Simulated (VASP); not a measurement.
Write the native input for VASP 6.6.1 that does the following.

```
Task                   : electric field gradients
Functional             : LDA
Potentials or basis    : VASP PAW LDA potentials, release 64 (Au)
Cutoff                 : 400 eV
k mesh                 : 18 × 18 × 10
Occupations            : fermi-dirac, width 0.05 eV
Spin                   : no spin polarisation
Dipole correction      : no
Further INCAR settings : ALGO = Normal; EDIFF = 1e-08; NBANDS = 18
```

The structure of Au lies in POSCAR:

```
Au
1.0
    2.9000000000      0.0000000000      0.0000000000
   -1.4500000000      2.5114736710      0.0000000000
    0.0000000000      0.0000000000      4.8800000000
Au
2
Direct
    0.3333333333      0.6666666667      0.7500000000
    0.6666666667      0.3333333333      0.2500000000
```

This isn't the form of Au at room conditions, which is fcc.

One way to write it, as run:

INCAR

```
ALGO = Normal ; EDIFF = 1E-8
ENCUT = 400 ; GGA_COMPAT = False
ISIF = 2 ; ISMEAR = -1
LASPH = True ; LCHARG = False
LEFG = True ; LREAL = False
LWAVE = False ; NBANDS = 18
NELM = 120 ; PREC = Accurate
SIGMA = 0.05
```

KPOINTS

```
k-points
0
Gamma
  18 18 10
```

Potentials or basis: VASP PAW LDA potentials, release 64 (Au).

Run with:

```sh
$ cat potpaw_LDA.64/Au/POTCAR > POTCAR
$ mpirun -np 1 vasp_std > vasp.out
```

It gave:

* Pressure: -10.3 GPa
* Band gap on the k mesh: zero (bands 11 and 12 overlap by 6.62 eV)
* Largest electric field gradient by atom: Au +24.1 V/Å²

Caveat: the cell stands under tension; without QUAD_EFG the Cq values of the log hold for a quadrupole moment of 1 mb, not for the nuclei; spin-orbit coupling is left out, which moves the levels of the heavy elements.

Run time: 32 s on 1 thread of Intel Xeon 8259CL (shared host), peak memory 0.19 GiB.
